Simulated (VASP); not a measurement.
# InCu3O3 (R-3c) in VASP: single point with PBE

Aim: the single point of InCu3O3 with PBE.

Everything below comes from runs of VASP 6.6.1. Logs are shortened: lines on timing, memory, paths and dates and some standing lists are left out, and cuts for length are marked.

## Step 1: The cell of the first run

It takes space group R-3c (No. 167, trigonal). The conventional cell has a = 6.381 Å, b = 6.381 Å, c = 15.180 Å, α = 90.00°, β = 90.00°, γ = 120.00°. In (site symmetry -3) has 6 O at 2.30 Å within 3.0 Å. Within 2.5 Å of Cu (site symmetry -1) lie 2 O at 1.88 Å. O (site symmetry 2) has 2 Cu at 1.88 Å and 2 In at 2.30 Å within 2.5 Å.

## Step 2: Single point, PBE, collinear spin

Contents of INCAR:

```
SYSTEM = InCu3O3
ALGO = Normal
EDIFF = 1E-6
ENCUT = 820
GGA = PE
GGA_COMPAT = .FALSE.
ISIF = 2
ISMEAR = 0
ISPIN = 2
LASPH = .TRUE.
LCHARG = .TRUE.
LELF = .TRUE.
LMAXMIX = 4
LORBIT = 11
LREAL = .FALSE.
LVHAR = .TRUE.
LWAVE = .FALSE.
MAGMOM = 0 0 1 1 1 1 1 1 0 0 0 0 0 0
NBANDS = 105
NELM = 200
PREC = Accurate
SIGMA = 0.15
```

Contents of KPOINTS:

```
k-points
0
G
  3 3 3
  0 0 0
```

Contents of POSCAR:

```
InCu3O3
1.0
    3.1904205634      1.8419901695      5.0601154568
   -3.1904205634      1.8419901695      5.0601154568
    0.0000000000     -3.6839803438      5.0601154550
In Cu O
2 6 6
Direct
    0.5000000000      0.5000000000      0.5000000000
    0.0000000000      0.0000000000      0.0000000000
    0.5000000000      0.0000000000      0.0000000000
    0.5000000000      0.5000000000      0.0000000000
    0.0000000000      0.0000000000      0.5000000000
    0.5000000000      0.0000000000      0.5000000000
    0.0000000000      0.5000000000      0.5000000000
    0.0000000000      0.5000000000      0.0000000000
    0.3366896777      0.7500000000      0.1633103223
    0.6633103223      0.2500000000      0.8366896777
    0.7500000000      0.1633103223      0.3366896777
    0.2500000000      0.8366896777      0.6633103223
    0.8366896777      0.6633103223      0.2500000000
    0.1633103223      0.3366896777      0.7500000000
```

Potentials or basis: VASP PAW PBE potentials, release 64 (In_d, Cu_sv_GW, O).

Started as:

```sh
$ cat potpaw_PBE.64/In_d/POTCAR potpaw_PBE.64/Cu_sv_GW/POTCAR potpaw_PBE.64/O/POTCAR > POTCAR
$ mpirun -np 1 vasp_std > vasp.out
```

OUTCAR:

```text
SYSTEM = InCu3O3
   EDIFF = 1E-6
   ENCUT = 820
   GGA = PE
   ISIF = 2
   ISMEAR = 0
   ISPIN = 2
   LASPH = .TRUE.
   LORBIT = 11
   LREAL = .FALSE.
   NELM = 200
   PREC = Accurate

 ion  position               nearest neighbor table
   1  0.500  0.500  0.500-   9 2.30  10 2.30  11 2.30  12 2.30  13 2.30  14 2.30   4 3.13   4 3.13
                             7 3.13   6 3.13   6 3.13   7 3.13   3 3.19   3 3.19   8 3.19   8 3.19
   2  0.000  0.000  0.000-  11 2.30  12 2.30   9 2.30  10 2.30  13 2.30  14 2.30   5 3.13   5 3.13
                             8 3.13   3 3.13   8 3.13   3 3.13   7 3.19   6 3.19   7 3.19   6 3.19
   3  0.500  0.000  0.000-   9 1.88  10 1.88   2 3.13   2 3.13   1 3.19   1 3.19
   4  0.500  0.500  0.000-   9 1.88  10 1.88   1 3.13   1 3.13   2 3.19   2 3.19
   5  0.000  0.000  0.500-  11 1.88  12 1.88   2 3.13   2 3.13   1 3.19   1 3.19
   6  0.500  0.000  0.500-  11 1.88  12 1.88   1 3.13   1 3.13   2 3.19   2 3.19
   7  0.000  0.500  0.500-  13 1.88  14 1.88   1 3.13   1 3.13   2 3.19   2 3.19
   8  0.000  0.500  0.000-  13 1.88  14 1.88   2 3.13   2 3.13   1 3.19   1 3.19
   9  0.337  0.750  0.163-   4 1.88   3 1.88   1 2.30   2 2.30
  10  0.663  0.250  0.837-   4 1.88   3 1.88   1 2.30   2 2.30
  11  0.750  0.163  0.337-   5 1.88   6 1.88   2 2.30   1 2.30
  12  0.250  0.837  0.663-   5 1.88   6 1.88   2 2.30   1 2.30
  13  0.837  0.663  0.250-   7 1.88   8 1.88   1 2.30   2 2.30
  14  0.163  0.337  0.750-   7 1.88   8 1.88   1 2.30   2 2.30

  LATTYP: Found a trigonal (rhomboedric) cell.
 ALAT       =     6.2591117255
 COS(alpha) =     0.4803625299

  Lattice vectors:

 A1 = (   3.1904205634,   1.8419901695,   5.0601154568)
 A2 = (  -3.1904205634,   1.8419901695,   5.0601154568)
 A3 = (   0.0000000000,  -3.6839803438,   5.0601154550)

Analysis of symmetry for initial positions (statically):
=====================================================================
 Subroutine PRICEL returns:
 Original cell was already a primitive cell.

 Routine SETGRP: Setting up the symmetry group for a
 trigonal (rhombohedral) supercell.

 Subroutine GETGRP returns: Found 12 space group operations
 (whereof  6 operations were pure point group operations)
 out of a pool of 12 trial point group operations.

The static configuration has the point symmetry S_6 .
 The point group associated with its full space group is D_3d.

Analysis of symmetry for dynamics (positions and initial velocities):
=====================================================================
 Subroutine PRICEL returns:
 Original cell was already a primitive cell.

 Routine SETGRP: Setting up the symmetry group for a
 trigonal (rhombohedral) supercell.

 Subroutine GETGRP returns: Found 12 space group operations
 (whereof  6 operations were pure point group operations)
 out of a pool of 12 trial point group operations.

The dynamic configuration has the point symmetry S_6 .
 The point group associated with its full space group is D_3d.

Analysis of structural, dynamic, and magnetic symmetry:
=====================================================================
 Subroutine PRICEL returns:
 Original cell was already a primitive cell.

 Routine SETGRP: Setting up the symmetry group for a
 trigonal (rhombohedral) supercell.

 Subroutine GETGRP returns: Found 12 space group operations
 (whereof  6 operations were pure point group operations)
 out of a pool of 12 trial point group operations.

The overall configuration has the point symmetry S_6 .
 The point group associated with its full space group is D_3d.

 Subroutine INISYM returns: Found 12 space group operations
 (whereof  6 operations are pure point group operations),
 and found     1 'primitive' translations

----------------------------------------------------------------------------------------

                                     Primitive cell

  volume of cell :     178.4214

  direct lattice vectors                    reciprocal lattice vectors
     3.190420563  1.841990170  5.060115457     0.156719150  0.090481844  0.065874650
    -3.190420563  1.841990170  5.060115457    -0.156719150  0.090481844  0.065874650
     0.000000000 -3.683980344  5.060115455     0.000000000 -0.180963687  0.065874650

[... 101 lines left out ...]
   EMIN   =  10.00;   EMAX   =-10.00  energy-range for DOS
   EFERMI =   0.00;   METHOD = LEGACY
   ISMEAR =     0;   SIGMA  =   0.15  broadening in eV -4-tet -1-fermi 0-gaus
   EFERMI_NEDOS =   21; number of points for ismear=-14 and -15
   IALGO  =     38    algorithm
   IMIX   =      4    mixing-type and parameters
     AMIX     =   0.40;   BMIX     =  1.00
     AMIX_MAG =   1.60;   BMIX_MAG =  1.00
  volume/ion in A,a.u.               =      12.74        86.00
  Fermi-wavevector in a.u.,A,eV,Ry     =   1.629659  3.079609 36.134197  2.655789
  Thomas-Fermi vector in A             =   2.722089
   LORBIT       =     11    0 simple, 1 ext, 2 COOP (PROOUT), +10 PAW based schemes
   GGA     = PE    functional components
   LHFCALC =     F    Hartree Fock is set to
   AEXX    =    0.0000 exact exchange contribution
   IVDW    =     0    specifies the selected vdW correction
   LEPSILON=     F    determine dielectric tensor
   LRPA    =     F    only Hartree local field effects (RPA)
 spin polarized calculation
 Gauss-broadening in eV      SIGMA  =   0.15
  energy-cutoff  :      820.00
  volume of cell :      178.42
 maximum number of plane-waves:      9528
 NGX is ok and might be reduce to    60

 number of electron     176.0000000 magnetization      -0.0012437

 number of electron     176.0000000 magnetization       0.0011592

 Free energy of the ion-electron system (eV)
  ---------------------------------------------------
  ext. energy  EPLUGINS =         0.00000000
  ---------------------------------------------------
  free energy    TOTEN  =       -66.82789360 eV

  energy without entropy =      -66.81764496  energy(sigma->0) =      -66.82276928

 E-fermi :   6.1533     XC(G=0): -11.4643

 val. band max:        5.7688819960   @ k =   0.3333   0.0000   0.0000
 cond. band min:       6.1856367155   @ k =   0.0000   0.0000   0.0000
 fundamental gap:      0.4167547195
 Fermi energy:         6.1533132491

 spin component 1

 k-point     1 :       0.0000    0.0000    0.0000
  band No.  band energies     occupation
      1    -105.7210      1.00000
      2    -105.7205      1.00000
      3    -105.7205      1.00000
      4    -105.7205      1.00000
      5    -105.7204      1.00000
      6    -105.7204      1.00000
[... 607 lines left out ...]
     99      12.2297      0.00000
    100      13.0168      0.00000
 Fermi energy:         6.1533132491

 spin component 2

 k-point     1 :       0.0000    0.0000    0.0000
  band No.  band energies     occupation
      1    -105.7208      1.00000
      2    -105.7203      1.00000
      3    -105.7203      1.00000
      4    -105.7203      1.00000
      5    -105.7202      1.00000
      6    -105.7202      1.00000
[... 607 lines left out ...]
     99      12.2299      0.00000
    100      13.0159      0.00000
 [bands above 100 left out]

------------------------ aborting loop because EDIFF is reached ----------------------------------------

  FORCE on cell =-STRESS in cart. coord.  units (eV):
  Direction    XX          YY          ZZ          XY          YZ          ZX
  --------------------------------------------------------------------------------------
  -------------------------------------------------------------------------------------
  Total       -0.2901996     -0.2901996     -0.2844116      0.0000000     -0.0000000      0.0000000
  in kB       -2.6059167     -2.6059167     -2.5539414      0.0000000     -0.0000000      0.0000000
  external PRESSURE =      -2.5885916 kB  Pullay stress =       0.0000000 kB

 VOLUME and BASIS-vectors are now :
 -----------------------------------------------------------------------------
  energy-cutoff  :      820.00
  volume of cell :      178.42
      direct lattice vectors                 reciprocal lattice vectors
     3.190420563  1.841990170  5.060115457     0.156719150  0.090481844  0.065874650
    -3.190420563  1.841990170  5.060115457    -0.156719150  0.090481844  0.065874650
     0.000000000 -3.683980344  5.060115455     0.000000000 -0.180963687  0.065874650

 POSITION                                       TOTAL-FORCE (eV/Angst)
 -----------------------------------------------------------------------------------
      0.00000     -0.00000      7.59017        -0.000000      0.000000     -0.000000
      0.00000      0.00000      0.00000         0.000000      0.000000     -0.000000
      1.59521      0.92100      2.53006         0.000000      0.000000     -0.000000
      0.00000      1.84199      5.06012         0.000000      0.000000     -0.000000
      0.00000     -1.84199      2.53006        -0.000000      0.000000     -0.000000
      1.59521     -0.92100      5.06012         0.000000      0.000000     -0.000000
     -1.59521     -0.92100      5.06012         0.000000      0.000000     -0.000000
     -1.59521      0.92100      2.53006        -0.000000      0.000000     -0.000000
     -1.31863      1.40004      6.32514        -0.010635     -0.018421     -0.000000
      1.31863     -1.40004      8.85520         0.010635      0.018421      0.000000
      1.87179      0.44195      6.32514        -0.010635      0.018421      0.000000
     -1.87179     -0.44195      8.85520         0.010635     -0.018421     -0.000000
      0.55315      1.84199      8.85520        -0.021270      0.000000      0.000000
     -0.55315     -1.84199      6.32514         0.021270     -0.000000     -0.000000
 -----------------------------------------------------------------------------------
    total drift:                                0.000000      0.000000     -0.000000

  FREE ENERGIE OF THE ION-ELECTRON SYSTEM (eV)
  ---------------------------------------------------
  free  energy   TOTEN  =       -66.8278935967 eV

  energy  without entropy=      -66.8176449637  energy(sigma->0) =      -66.82276928

 total charge

# of ion       s       p       d       f       tot
--------------------------------------------------
    1        0.642   0.503  10.001   0.000  11.146
    2        0.642   0.503  10.001   0.000  11.146
    3        2.265   6.271   8.971   0.009  17.516
    4        2.265   6.271   8.971   0.009  17.516
    5        2.265   6.271   8.971   0.009  17.516
    6        2.265   6.271   8.971   0.009  17.516
    7        2.265   6.271   8.971   0.009  17.516
    8        2.265   6.271   8.971   0.009  17.516
    9        1.565   3.403   0.000   0.000   4.968
   10        1.565   3.403   0.000   0.000   4.968
   11        1.565   3.403   0.000   0.000   4.968
   12        1.565   3.403   0.000   0.000   4.968
   13        1.565   3.403   0.000   0.000   4.968
   14        1.565   3.403   0.000   0.000   4.968
--------------------------------------------------
tot         24.262  59.051  73.829   0.052 157.195

 magnetization (x)

# of ion       s       p       d       f       tot
--------------------------------------------------
    1        0.000  -0.000  -0.000   0.000   0.000
    2        0.000  -0.000  -0.000   0.000   0.000
    3        0.000   0.000   0.000  -0.000   0.000
    4        0.000   0.000   0.000  -0.000   0.000
    5        0.000   0.000   0.000  -0.000   0.000
    6        0.000   0.000   0.000  -0.000   0.000
    7        0.000   0.000   0.000  -0.000   0.000
    8        0.000   0.000   0.000  -0.000   0.000
    9       -0.000  -0.000   0.000   0.000  -0.000
   10       -0.000  -0.000   0.000   0.000  -0.000
   11       -0.000  -0.000   0.000   0.000  -0.000
   12       -0.000  -0.000   0.000   0.000  -0.000
   13       -0.000  -0.000   0.000   0.000  -0.000
   14       -0.000  -0.000   0.000   0.000  -0.000
--------------------------------------------------
tot          0.000  -0.000   0.000  -0.000   0.000
```

Wall time 16 min (1 thread of Intel Xeon Platinum 8559C (Emerald Rapids), shared host); peak memory 0.87 GiB.

Results:

| Quantity | Value |
| --- | --- |
| Free energy | -66.8279 eV |
| Pressure | -0.3 GPa |
| Largest force | 0.021 eV/Å |
| Band gap on the k mesh | zero (filled and empty bands touch) |
| Net moment | 0.00 μB per cell |
| Valence electrons inside the program's atomic spheres | In 11.15; Cu 17.52; O 4.97 |

Forces in eV/Å, atoms in the order of the input:
```
In   0.000  0.000  0.000
In   0.000  0.000  0.000
Cu   0.000  0.000  0.000
Cu   0.000  0.000  0.000
Cu   0.000  0.000  0.000
Cu   0.000  0.000  0.000
Cu   0.000  0.000  0.000
Cu   0.000  0.000  0.000
O   -0.011 -0.018  0.000
O    0.011  0.018  0.000
O   -0.011  0.018  0.000
O    0.011 -0.018  0.000
O   -0.021  0.000  0.000
O    0.021  0.000  0.000
```

Caveat: the k points lie up to 0.40 Å⁻¹ apart; semilocal functionals underestimate gaps, and a narrow one can read as zero; spin-orbit coupling is left out, which moves the levels of the heavy elements.

The gap in the log of VASP goes by the Fermi energy; the results here count the filled bands.